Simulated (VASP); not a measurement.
# LaCdSn (P1) in VASP: single point with r2SCAN

Aim: the single point of LaCdSn with r2SCAN.

Program: VASP 6.6.1. These are calculated values, not measurements. Logs are shortened: lines on timing, memory, paths and dates and some standing lists are left out, and cuts for length are marked.

**1. The cell of the first run**

The typed cell holds 6 atoms: a = 4.657 Å, b = 4.659 Å, c = 8.614 Å, α = 74.28°, β = 74.46°, γ = 90.10°.

**2. Single point, r2SCAN**

Contents of POSCAR:

```
LaCdSn
1.0
   -0.0039611300      4.6570694100      0.0048103800
    4.6591187300     -0.0039611300     -0.0025022500
    2.3318573900      2.3183290800     -7.9615107600
La Sn Cd
2 2 2
Direct
    0.9539500000      0.9199750000      0.0421750000
    0.7449090000      0.2813340000      0.4785790000
    0.4183860000      0.3485350000      0.2054310000
    0.1469460000      0.6724990000      0.6763510000
    0.5715480000      0.6456420000      0.8622700000
    0.3323730000      0.7890940000      0.3396840000
```

Contents of INCAR.step1:

```
SYSTEM = LaCdSn
PREC = Accurate
ENCUT = 520
ISMEAR = -1
SIGMA = 0.1
LREAL = .FALSE.
LASPH = .TRUE.
NELM = 100
NBANDS = 46
GGA = PE
ALGO = Normal
EDIFF = 1E-4
LWAVE = .TRUE.
LCHARG = .FALSE.
```

Contents of INCAR.step2:

```
SYSTEM = LaCdSn
PREC = Accurate
ENCUT = 520
EDIFF = 1E-6
ISMEAR = -1
SIGMA = 0.1
LREAL = .FALSE.
LASPH = .TRUE.
NELM = 100
ALGO = Normal
ISIF = 2
LWAVE = .FALSE.
LCHARG = .FALSE.
METAGGA = R2SCAN
LMIXTAU = .TRUE.
NBANDS = 46
ISTART = 1
```

Contents of KPOINTS:

```
Automatic mesh
0
Gamma
  4 4 3
  0.5 0.5 0
```

Potentials or basis: VASP PAW PBE potentials, release 64 (La, Sn_d, Cd).

The run is started by

```
> cat potpaw_PBE.64/La/POTCAR potpaw_PBE.64/Sn_d/POTCAR potpaw_PBE.64/Cd/POTCAR > POTCAR
> cp INCAR.step1 INCAR
> mpirun -np 1 vasp_std > vasp.out
> cp INCAR.step2 INCAR
> mpirun -np 1 vasp_std > vasp.out
```

OUTCAR:

```text
SYSTEM = LaCdSn
   PREC = Accurate
   ENCUT = 520
   EDIFF = 1E-6
   ISMEAR = -1
   LREAL = .FALSE.
   LASPH = .TRUE.
   NELM = 100
   ISIF = 2
   METAGGA = R2SCAN
   ISTART = 1

 ion  position               nearest neighbor table
   1  0.954  0.920  0.042-   5 3.12   6 3.24   5 3.32   3 3.37   6 3.41   3 3.44   4 3.54   3 3.66
                             3 3.71
   2  0.745  0.281  0.479-   3 3.08   6 3.23   3 3.33   6 3.35   6 3.62   4 3.62   4 3.62   4 3.68
                             4 3.68   5 3.69   6 3.73
   3  0.418  0.349  0.205-   6 2.53   6 2.60   5 2.79   2 3.08   2 3.33   1 3.37   1 3.44   1 3.66
                             1 3.71
   4  0.147  0.672  0.676-   6 2.69   5 2.71   5 2.84   1 3.54   2 3.62   2 3.62   2 3.68   2 3.68

   5  0.572  0.646  0.862-   4 2.71   3 2.79   4 2.84   1 3.12   1 3.32   2 3.69
   6  0.332  0.789  0.340-   3 2.53   3 2.60   4 2.69   2 3.23   1 3.24   2 3.35   1 3.41   2 3.62
                             2 3.73

  LATTYP: Found a triclinic cell.
 ALAT       =     4.6591210858
 B/A-ratio  =     1.4126995989
 C/A-ratio  =     1.8482733584
 COS(alpha) =     0.0008163648
 COS(beta)  =     0.2699885165
 COS(gamma) =     0.7066608107

  Lattice vectors:

 A1 = (   4.6591187300,  -0.0039611300,  -0.0025022500)
 A2 = (   4.6551576000,   4.6531082800,   0.0023081300)
 A3 = (   2.3272613400,  -2.3222902100,   7.9590085100)

Analysis of symmetry for initial positions (statically):
=====================================================================
 Subroutine PRICEL returns:
 Original cell was already a primitive cell.

 Routine SETGRP: Setting up the symmetry group for a
 triclinic supercell.

 Subroutine GETGRP returns: Found  1 space group operations
 (whereof  1 operations were pure point group operations)
 out of a pool of  2 trial point group operations.

The static configuration has the point symmetry C_1 .

Analysis of symmetry for dynamics (positions and initial velocities):
=====================================================================
 Subroutine PRICEL returns:
 Original cell was already a primitive cell.

 Routine SETGRP: Setting up the symmetry group for a
 triclinic supercell.

 Subroutine GETGRP returns: Found  1 space group operations
 (whereof  1 operations were pure point group operations)
 out of a pool of  2 trial point group operations.

The dynamic configuration has the point symmetry C_1 .

 Subroutine INISYM returns: Found  1 space group operations
 (whereof  1 operations are pure point group operations),
 and found     1 'primitive' translations

----------------------------------------------------------------------------------------

                                     Primitive cell

  volume of cell :     172.7723

  direct lattice vectors                    reciprocal lattice vectors
    -0.003961130  4.657069410  0.004810380     0.000216109  0.214662865  0.062571428
     4.659118730 -0.003961130 -0.002502250     0.214666751  0.000117608  0.062908274
     2.331857390  2.318329080 -7.961510760    -0.000067338  0.000129663 -0.125586267

  length of vectors
     4.657073579  4.659121086  8.613818096     0.223596458  0.223694610  0.125586352

  position of ions in fractional coordinates (direct lattice)
     0.953950000  0.919975000  0.042175000
     0.744909000  0.281334000  0.478579000
     0.418386000  0.348535000  0.205431000
     0.146946000  0.672499000  0.676351000
     0.571548000  0.645642000  0.862270000
     0.332373000  0.789094000  0.339684000

  ion indices of the primitive-cell ions
   primitive index   ion index
                 1           1
                 2           2
                 3           3
                 4           4
                 5           5
                 6           6

----------------------------------------------------------------------------------------

 KPOINTS: Automatic mesh

Automatic generation of k-mesh.
 Grid dimensions read from file:
 generate k-points for:    4    4    3

 Generating k-lattice:

  Cartesian coordinates                     Fractional coordinates (reciprocal lattice)
     0.000054027  0.053665716  0.015642857     0.250000000 -0.000000000  0.000000000
     0.053666688  0.000029402  0.015727069     0.000000000  0.250000000 -0.000000000
    -0.000022446  0.000043221 -0.041862089     0.000000000 -0.000000000  0.333333333

  Length of vectors
     0.055899115  0.055923653  0.041862117

  Shift w.r.t. Gamma in fractional coordinates (k-lattice)
     0.500000000  0.500000000  0.000000000

 Subroutine IBZKPT returns following result:
 ===========================================

 Found     24 irreducible k-points:

 Following reciprocal coordinates:
            Coordinates               Weight
  0.125000  0.125000  0.000000      2.000000
  0.375000  0.125000  0.000000      2.000000
 -0.375000  0.125000  0.000000      2.000000
 -0.125000  0.125000  0.000000      2.000000
  0.125000  0.375000  0.000000      2.000000
  0.375000  0.375000 -0.000000      2.000000
[... 16 lines left out ...]
 -0.375000 -0.125000  0.333333      2.000000
 -0.125000 -0.125000  0.333333      2.000000
   k-points           NKPTS =     24   k-points in BZ     NKDIM =     24   number of bands    NBANDS=     46
   number of dos      NEDOS =    301   number of ions     NIONS =      6
   total plane-waves  NPLWV =  82944
   dimension x,y,z NGX =    36 NGY =   36 NGZ =   64
   dimension x,y,z NGXF=    72 NGYF=   72 NGZF=  128
   ions per type =               2   2   2
   NGX,Y,Z   is equivalent  to a cutoff of  12.85, 12.85, 12.35 a.u.
   NGXF,Y,Z  is equivalent  to a cutoff of  25.70, 25.69, 24.70 a.u.
 SYSTEM =  LaCdSn
   PREC   = accura    normal or accurate (medium, high low for compatibility)
   ISTART =      1    job   : 0-new  1-cont  2-samecut
   ICHARG =      0    charge: 1-file 2-atom 10-const
   ISPIN  =      1    spin polarized calculation?
   LNONCOLLINEAR =      F non collinear calculations
   LSORBIT =      F    spin-orbit coupling
   LASPH  =      T    aspherical Exc in radial PAW
   ENCUT  =  520.0 eV  38.22 Ry    6.18 a.u.   8.66  8.66 16.02*2*pi/ulx,y,z
   NELM   =    100;   NELMIN=  2; NELMDL=  0     # of ELM steps
   EDIFF  = 0.1E-05   stopping-criterion for ELM
   LREAL  =      F    real-space projection
   EDIFFG = 0.1E-04   stopping-criterion for IOM
   NSW    =      0    number of steps for IOM
   IBRION =     -1    ionic relax: 0-MD 1-quasi-New 2-CG
   NFREE  =      0    steps in history (QN), initial steepest desc. (CG)
   ISIF   =      2    stress and relaxation
   ISYM   =      2    0-nonsym 1-usesym 2-fastsym
   POTIM  = 0.5000    time-step for ionic-motion
   TEBEG  =    0.0;   TEEND  =   0.0 temperature during run
   PSTRESS=    0.0 pullay stress
   NELECT =      74.0000    total number of electrons
   NUPDOWN=      -1.0000    fix difference up-down
   EMIN   =  10.00;   EMAX   =-10.00  energy-range for DOS
   EFERMI =   0.00;   METHOD = LEGACY
   ISMEAR =    -1;   SIGMA  =   0.10  broadening in eV -4-tet -1-fermi 0-gaus
   EFERMI_NEDOS =   21; number of points for ismear=-14 and -15
   IALGO  =     38    algorithm
   IMIX   =      4    mixing-type and parameters
     AMIX     =   0.40;   BMIX     =  1.00
     AMIX_MAG =   1.60;   BMIX_MAG =  1.00
  volume/ion in A,a.u.               =      28.80       194.32
  Fermi-wavevector in a.u.,A,eV,Ry     =   1.234035  2.331988 20.719521  1.522842
  Thomas-Fermi vector in A             =   2.368741
   LORBIT       =      0    0 simple, 1 ext, 2 COOP (PROOUT), +10 PAW based schemes
   METAGGA = R2SCAN    functional components
   LHFCALC =     F    Hartree Fock is set to
   AEXX    =    0.0000 exact exchange contribution
   IVDW    =     0    specifies the selected vdW correction
   LEPSILON=     F    determine dielectric tensor
   LRPA    =     F    only Hartree local field effects (RPA)
 non-spin polarized calculation
  energy-cutoff  :      520.00
  volume of cell :      172.77
 maximum number of plane-waves:      4664
   NGX = 17   NGY = 17   NGZ = 31

 number of electron      73.9999999 magnetization

 Free energy of the ion-electron system (eV)
  ---------------------------------------------------
  ext. energy  EPLUGINS =         0.00000000
  ---------------------------------------------------
  free energy    TOTEN  =      -151.95261284 eV

  energy without entropy =     -151.84358678  energy(sigma->0) =     -151.89809981

 E-fermi :   6.4404     XC(G=0): -10.7494

 val. band max:        6.4101831450   @ k =   0.1250  -0.3750   0.3333
 cond. band min:       6.4734852977   @ k =  -0.1250   0.3750   0.3333
 fundamental gap:      0.0633021528
 Fermi energy:         6.4403704561

 k-point     1 :       0.1250    0.1250    0.0000
  band No.  band energies     occupation
      1     -27.8760      2.00000
      2     -27.7531      2.00000
      3     -15.4700      2.00000
      4     -15.4415      2.00000
      5     -15.3417      2.00000
      6     -15.3344      2.00000
[... 38 lines left out ...]
     45       8.4035      0.00000
     46       8.4470      0.00000

 k-point     2 :       0.3750    0.1250    0.0000
  band No.  band energies     occupation
      1     -27.8723      2.00000
      2     -27.7496      2.00000
      3     -15.4712      2.00000
      4     -15.4407      2.00000
      5     -15.3451      2.00000
      6     -15.3316      2.00000
[... 38 lines left out ...]
     45       8.4372      0.00000
     46       8.4670      0.00000

 k-point     3 :      -0.3750    0.1250    0.0000
  band No.  band energies     occupation
      1     -27.8724      2.00000
      2     -27.7495      2.00000
      3     -15.4713      2.00000
      4     -15.4407      2.00000
      5     -15.3451      2.00000
      6     -15.3316      2.00000
[... 38 lines left out ...]
     45       8.4166      0.00000
     46       8.4663      0.00000

 k-point     4 :      -0.1250    0.1250    0.0000
  band No.  band energies     occupation
      1     -27.8760      2.00000
      2     -27.7530      2.00000
      3     -15.4701      2.00000
      4     -15.4414      2.00000
      5     -15.3418      2.00000
      6     -15.3344      2.00000
[... 920 lines left out ...]
     45       8.4322      0.00000
     46       8.4674      0.00000

 k-point    23 :      -0.3750   -0.1250    0.3333
  band No.  band energies     occupation
      1     -27.8723      2.00000
      2     -27.7496      2.00000
      3     -15.4712      2.00000
      4     -15.4407      2.00000
      5     -15.3451      2.00000
      6     -15.3316      2.00000
[... 38 lines left out ...]
     45       8.4103      0.00000
     46       8.4496      0.00000

 k-point    24 :      -0.1250   -0.1250    0.3333
  band No.  band energies     occupation
      1     -27.8758      2.00000
      2     -27.7532      2.00000
      3     -15.4701      2.00000
      4     -15.4415      2.00000
      5     -15.3417      2.00000
      6     -15.3345      2.00000
[... 38 lines left out ...]
     45       8.4240      0.00000
     46       8.4402      0.00000

------------------------ aborting loop because EDIFF is reached ----------------------------------------

  FORCE on cell =-STRESS in cart. coord.  units (eV):
  Direction    XX          YY          ZZ          XY          YZ          ZX
  --------------------------------------------------------------------------------------
  -------------------------------------------------------------------------------------
  Total        4.5157903      3.4867523      6.9206602      0.4681020     -0.2210679      0.4014804
  in kB       41.8764956     32.3338678     64.1776913      4.3408730     -2.0500393      3.7230677
  external PRESSURE =      46.1293516 kB  Pullay stress =       0.0000000 kB

 VOLUME and BASIS-vectors are now :
 -----------------------------------------------------------------------------
  energy-cutoff  :      520.00
  volume of cell :      172.77
      direct lattice vectors                 reciprocal lattice vectors
    -0.003961130  4.657069410  0.004810380     0.000216109  0.214662865  0.062571428
     4.659118730 -0.003961130 -0.002502250     0.214666751  0.000117608  0.062908274
     2.331857390  2.318329080 -7.961510760    -0.000067338  0.000129663 -0.125586267

 POSITION                                       TOTAL-FORCE (eV/Angst)
 -----------------------------------------------------------------------------------
      4.38084      4.53674     -0.33349         0.768016      0.761951      0.868352
      2.42380      4.57748     -3.80733        -0.707153      0.631932     -2.042184
      2.10124      2.42333     -1.63440         0.477176     -0.653042      2.417787
      4.70982      2.24968     -5.38575        -0.168275      0.430243     -0.501683
      5.01655      4.65821     -6.86384        -0.377576     -0.759395      0.503155
      4.46726      2.33226     -2.70477         0.007812     -0.411689     -1.245426
 -----------------------------------------------------------------------------------
    total drift:                               -0.000050      0.000739      0.004779

  FREE ENERGIE OF THE ION-ELECTRON SYSTEM (eV)
  ---------------------------------------------------
  free  energy   TOTEN  =      -151.9526128385 eV

  energy  without entropy=     -151.8435867785  energy(sigma->0) =     -151.89809981
```

Wall time 7.1 min (1 thread of Intel Xeon 6975P-C (Granite Rapids), shared host); peak memory 0.42 GiB.

What came out:

```
Free energy            : -151.9526 eV
Pressure               : 4.6 GPa
Largest force          : 2.549 eV/Å
Band gap on the k mesh : zero (bands 37 and 38 overlap by 0.60 eV)
```

Forces in eV/Å, atoms in the order of the input:
```
La   0.768  0.762  0.868
La  -0.707  0.632 -2.042
Sn   0.477 -0.653  2.418
Sn  -0.168  0.430 -0.502
Cd  -0.378 -0.759  0.503
Cd   0.008 -0.412 -1.245
```

Levels at points of the mesh, in eV from the Fermi level:
| k point | band 34 | band 35 | band 36 | band 37 | band 38 | band 39 | band 40 | band 41 |
| --- | --- | --- | --- | --- | --- | --- | --- | --- |
| (0.12, 0.12, 0.00) | -1.56 | -0.92 | -0.46 | 0.24 | 0.39 | 1.09 | 1.47 | 1.58 |

Caveat: the cell stands under pressure; the PAW data sets were made with another functional, which shifts forces and pressure a little; spin-orbit coupling is left out, which moves the levels of the heavy elements.

The gap in the log of VASP goes by the Fermi energy; the results here count the filled bands.